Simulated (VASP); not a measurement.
# GeCl5 (P-3m1) in VASP: relaxation of cell and atoms with PBE

Aim: the relaxation of cell and atoms of GeCl5 with PBE.

Everything below comes from runs of VASP 6.6.1. Logs are shortened: lines on timing, memory, paths and dates and some standing lists are left out, and cuts for length are marked.

**1. The cell of the first run**

Symmetry: P-3m1, No. 164, trigonal system. The conventional cell has a = 4.923 Å, b = 4.923 Å, c = 10.148 Å, α = 90.00°, β = 90.00°, γ = 120.00°. Within 3.9 Å of Ge (site symmetry -3m) lie 6 Cl at 2.98 Å. Within 3.9 Å of Cl (site symmetry 3m) lie 3 Ge at 2.98 Å and 3 Cl at 3.36 Å. Cl (site symmetry 2/m) has 4 Cl at 2.46 Å within 3.2 Å.

The cell was generated, and may not be a known phase.

**2. Relaxation of cell and atoms, PBE**

INCAR

```
SYSTEM = GeCl5
PREC = Accurate
ENCUT = 600
EDIFF = 1E-6
ISMEAR = 0
SIGMA = 0.1
LREAL = .FALSE.
LASPH = .TRUE.
NELM = 60
ALGO = Fast
ISIF = 3
LWAVE = .FALSE.
LCHARG = .FALSE.
GGA = PE
IBRION = 2
NSW = 100
EDIFFG = -0.01
```

KPOINTS

```
Automatic mesh
0
G
  12 12 4
  0 0 0
```

POSCAR

```
GeCl5
1.0
    4.9226197072      0.0000000000      0.0000000000
   -2.4613098536      4.2631137196      0.0000000000
    0.0000000000      0.0000000000     10.1481347486
Ge Cl
1 5
Direct
    0.0000000000      0.0000000000      0.0000000000
    0.3333333333      0.6666666667      0.0884402408
    0.6666666667      0.3333333333      0.9115597592
    0.5000000000      0.0000000000      0.5000000000
    0.0000000000      0.5000000000      0.5000000000
    0.5000000000      0.5000000000      0.5000000000
```

Potentials or basis: VASP PAW PBE potentials, release 64 (Ge_d, Cl).

Command:

```
> cat potpaw_PBE.64/Ge_d/POTCAR potpaw_PBE.64/Cl/POTCAR > POTCAR
> mpirun -np 1 vasp_std > vasp.out
```

OUTCAR:

```text
SYSTEM = GeCl5
   PREC = Accurate
   ENCUT = 600
   EDIFF = 1E-6
   ISMEAR = 0
   LREAL = .FALSE.
   LASPH = .TRUE.
   NELM = 60
   ISIF = 3
   GGA = PE
   IBRION = 2
   NSW = 100
   EDIFFG = -0.01

 ion  position               nearest neighbor table
   1  0.000  0.000  0.000-
   2  0.333  0.667  0.088-
   3  0.667  0.333  0.912-
   4  0.500  0.000  0.500-   5 2.46   6 2.46   6 2.46   5 2.46
   5  0.000  0.500  0.500-   4 2.46   4 2.46   6 2.46   6 2.46
   6  0.500  0.500  0.500-   4 2.46   4 2.46   5 2.46   5 2.46

  LATTYP: Found a hexagonal cell.
 ALAT       =     4.9226197072
 C/A-ratio  =     2.0615313293

  Lattice vectors:

 A1 = (   4.9226197072,   0.0000000000,   0.0000000000)
 A2 = (  -2.4613098536,   4.2631137196,   0.0000000000)
 A3 = (   0.0000000000,   0.0000000000,  10.1481347486)

Analysis of symmetry for initial positions (statically):
=====================================================================
 Subroutine PRICEL returns:
 Original cell was already a primitive cell.

 Routine SETGRP: Setting up the symmetry group for a
 hexagonal supercell.

 Subroutine GETGRP returns: Found 12 space group operations
 (whereof 12 operations were pure point group operations)
 out of a pool of 24 trial point group operations.

The static configuration has the point symmetry D_3d.

Analysis of symmetry for dynamics (positions and initial velocities):
=====================================================================
 Subroutine PRICEL returns:
 Original cell was already a primitive cell.

 Routine SETGRP: Setting up the symmetry group for a
 hexagonal supercell.

 Subroutine GETGRP returns: Found 12 space group operations
 (whereof 12 operations were pure point group operations)
 out of a pool of 24 trial point group operations.

The dynamic configuration has the point symmetry D_3d.

 Subroutine INISYM returns: Found 12 space group operations
 (whereof 12 operations are pure point group operations),
 and found     1 'primitive' translations

[... 163 lines left out ...]

 VOLUME and BASIS-vectors are now :
 -----------------------------------------------------------------------------
  energy-cutoff  :      600.00
  volume of cell :      212.97
      direct lattice vectors                 reciprocal lattice vectors
     4.922619707  0.000000000  0.000000000     0.203143866  0.117285166  0.000000000
    -2.461309854  4.263113720  0.000000000     0.000000000  0.234570332  0.000000000
     0.000000000  0.000000000 10.148134749     0.000000000  0.000000000  0.098540276

 POSITION                                       TOTAL-FORCE (eV/Angst)
 -----------------------------------------------------------------------------------
      0.00000      0.00000      0.00000         0.000000      0.000000      0.000000
     -0.00000      2.84208      0.89750        -0.000000      0.000000      0.001402
      2.46131      1.42104      9.25063         0.000000     -0.000000     -0.001402
      2.46131      0.00000      5.07407         0.000000      0.000000      0.000000
     -1.23065      2.13156      5.07407         0.000000      0.000000      0.000000
      1.23065      2.13156      5.07407         0.000000      0.000000      0.000000
 -----------------------------------------------------------------------------------
    total drift:                                0.000000      0.000000      0.000000

  FREE ENERGIE OF THE ION-ELECTRON SYSTEM (eV)
  ---------------------------------------------------
  free  energy   TOTEN  =       -13.4740626599 eV

  energy  without entropy=      -13.4624572635  energy(sigma->0) =      -13.46825996

--------------------------------------- Ionic step        2  -------------------------------------------

 number of electron      48.9999998 magnetization

 Free energy of the ion-electron system (eV)
  ---------------------------------------------------
  ext. energy  EPLUGINS =         0.00000000
  ---------------------------------------------------
  free energy    TOTEN  =       -13.47408751 eV

  energy without entropy =      -13.46249951  energy(sigma->0) =      -13.46829351

 E-fermi :  -0.4069     XC(G=0):  -6.8556

 val. band max:       -0.4427011481   @ k =  -0.1667   0.4167   0.2500
 cond. band min:      -0.3975086275   @ k =   0.2500   0.0833   0.2500
 fundamental gap:      0.0451925206
 Fermi energy:        -0.4068783026

 k-point     1 :       0.0000    0.0000    0.0000
  band No.  band energies     occupation
      1     -26.0832      2.00000
      2     -26.0648      2.00000
      3     -26.0648      2.00000
      4     -26.0119      2.00000
      5     -26.0119      2.00000
      6     -18.0824      2.00000
[... 757 lines left out ...]
     28       2.0313      0.00000
     29       2.2757      0.00000

 [... further k-points ...]

------------------------ aborting loop because EDIFF is reached ----------------------------------------

  FORCE on cell =-STRESS in cart. coord.  units (eV):
  Direction    XX          YY          ZZ          XY          YZ          ZX
  --------------------------------------------------------------------------------------
  -------------------------------------------------------------------------------------
  Total        0.0018512      0.0018512      0.0101074      0.0000000     -0.0000000      0.0000000
  in kB        0.0139390      0.0139390      0.0761059      0.0000000     -0.0000000      0.0000000
  external PRESSURE =       0.0346613 kB  Pullay stress =       0.0000000 kB

 VOLUME and BASIS-vectors are now :
 -----------------------------------------------------------------------------
  energy-cutoff  :      600.00
  volume of cell :      212.78
      direct lattice vectors                 reciprocal lattice vectors
     4.920088819  0.000000000  0.000000000     0.203248363  0.117345497 -0.000000000
    -2.460044409  4.260921906 -0.000000000     0.000000000  0.234690995 -0.000000000
     0.000000000  0.000000000 10.149734232     0.000000000  0.000000000  0.098524747

 POSITION                                       TOTAL-FORCE (eV/Angst)
 -----------------------------------------------------------------------------------
      0.00000      0.00000      0.00000        -0.000000     -0.000000      0.000000
     -0.00000      2.84061      0.89771         0.000000      0.000000      0.002800
      2.46004      1.42031      9.25202         0.000000     -0.000000     -0.002800
      2.46004      0.00000      5.07487        -0.000000      0.000000      0.000000
     -1.23002      2.13046      5.07487        -0.000000      0.000000      0.000000
      1.23002      2.13046      5.07487        -0.000000      0.000000      0.000000
 -----------------------------------------------------------------------------------
    total drift:                               -0.000000      0.000000      0.000000

  FREE ENERGIE OF THE ION-ELECTRON SYSTEM (eV)
  ---------------------------------------------------
  free  energy   TOTEN  =       -13.4740875145 eV

  energy  without entropy=      -13.4624995093  energy(sigma->0) =      -13.46829351

 reached required accuracy - stopping structural energy minimisation
```

OSZICAR:

```text
N       E                     dE             d eps       ncg     rms          rms(c)
DAV:   1     0.502980533163E+03    0.50298E+03   -0.22577E+04  4815   0.218E+03
DAV:   2     0.657593747464E+02   -0.43722E+03   -0.42403E+03  5008   0.536E+02
DAV:   3    -0.104957018603E+02   -0.76255E+02   -0.73127E+02  5109   0.166E+02
DAV:   4    -0.148082016294E+02   -0.43125E+01   -0.42180E+01  4624   0.455E+01
[... 15 lines left out ...]
RMM:   2    -0.134741508327E+02    0.23676E-03   -0.41242E-04  4619   0.166E-01    0.562E-02
RMM:   3    -0.134740876856E+02    0.63147E-04   -0.19912E-04  4523   0.109E-01    0.222E-02
RMM:   4    -0.134740857159E+02    0.19698E-05   -0.36670E-05  5546   0.416E-02    0.138E-02
RMM:   5    -0.134740868886E+02   -0.11727E-05   -0.94052E-06  4260   0.296E-02    0.399E-03
RMM:   6    -0.134740875145E+02   -0.62600E-06   -0.22672E-06  2669   0.108E-02
   2 F= -.13474088E+02 E0= -.13468294E+02  d E =-.248547E-04
```

Wall time 16 min (1 thread of Oxide Virtual Turin-like, shared host); peak memory 0.62 GiB.

Results:

```yaml
Free_energy: -13.4741 eV
Relaxed_volume: 35.46 Å³/atom
Relaxed_cell: a = 4.920 Å, b = 4.920 Å, c = 10.150 Å, α = 90.00°, β = 90.00°, γ = 120.00°
Space_group_after_relaxing_to_0.1_Å: P-3m1 (No. 164)
Energy_gained_by_relaxing: 0.0 meV/atom
Ionic_steps: 2
Pressure_after_relaxing: 0.0 GPa
Band_gap_on_the_k_mesh: zero (an odd number of electrons rules out a gap without spin polarisation)
```

Forces in eV/Å, atoms in the order of the input:
```
Ge   0.000  0.000  0.000
Cl   0.000  0.000  0.003
Cl   0.000  0.000 -0.003
Cl   0.000  0.000  0.000
Cl   0.000  0.000  0.000
Cl   0.000  0.000  0.000
```

Final structure:
```
Ge Cl
1.0
     4.92009    0.00000    0.00000
    -2.46004    4.26092    0.00000
     0.00000    0.00000   10.14973
Ge Cl
1 5
Direct
  0.00000 0.00000 0.00000
  0.33333 0.66667 0.08845
  0.66667 0.33333 0.91155
  0.50000 0.00000 0.50000
  0.00000 0.50000 0.50000
  0.50000 0.50000 0.50000
```

Levels at points of the mesh, in eV from the Fermi level:
```
           k point  band 23  band 24  band 25  band 26  band 27  band 28
(0.00, 0.00, 0.00)    -1.61     1.04     1.20     2.08     2.08     2.51
(0.50, 0.00, 0.00)    -1.53    -1.43    -1.03     1.35     1.82     2.98
(0.00, 0.00, 0.50)    -1.61     1.04     1.20     2.08     2.08     2.50
(0.50, 0.00, 0.50)    -1.55    -1.42    -1.02     1.35     1.82     2.99
```

Caveat: this functional lacks dispersion, which binds layers or chains, so the pressure and a relaxed spacing across them are unreliable; an odd number of electrons without spin polarisation forces a metal; a magnetic or distorted state may lie lower.

The gap in the log of VASP goes by the Fermi energy; the results here count the filled bands.